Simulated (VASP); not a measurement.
AgCl (rocksalt type), 2 atoms in the cell. It takes space group Fm-3m (No. 225, cubic). Conventional cell: a = 5.610 Å, b = 5.610 Å, c = 5.610 Å, α = 90.00°, β = 90.00°, γ = 90.00°. Ag (site symmetry m-3m) has 6 Cl at 2.81 Å within 3.7 Å. Cl (site symmetry m-3m) has 6 Ag at 2.81 Å within 3.7 Å. 

- Program: VASP 6.6.1
- Task: electric field gradients
- Functional: PBE
- Potentials or basis: VASP PAW PBE potentials, release 64 (Ag, Cl)
- Cutoff: 520 eV
- k mesh: 12 × 12 × 12
- Occupations: fermi-dirac, width 0.08 eV
- Spin: non-collinear spin, zero start, spin-orbit coupling
- Starting moments: [[0.0, 0.0, 0.0], [0.0, 0.0, 0.0]] μB
- Dipole correction: no
- Further INCAR settings: ALGO = Normal; EDIFF = 1e-08; NBANDS = 30

Potentials or basis: VASP PAW PBE potentials, release 64 (Ag, Cl).

The run is started by

```sh
$ cat potpaw_PBE.64/Ag/POTCAR potpaw_PBE.64/Cl/POTCAR > POTCAR
$ mpirun -np 1 vasp_ncl > vasp.out
```

Hardware: 1 thread of Intel(R) Xeon(R) Platinum 8259CL CPU @ 2.50GHz (Skylake/Cascade Lake), with other jobs on the host.

**Question.** Estimate the wall time of this run.

**Answer.** Wall time 4.6 min on 1 thread of Intel(R) Xeon(R) Platinum 8259CL CPU @ 2.50GHz (Skylake/Cascade Lake) (shared host), peak memory 0.36 GiB. Counts: scf iterations 16, k points 72.
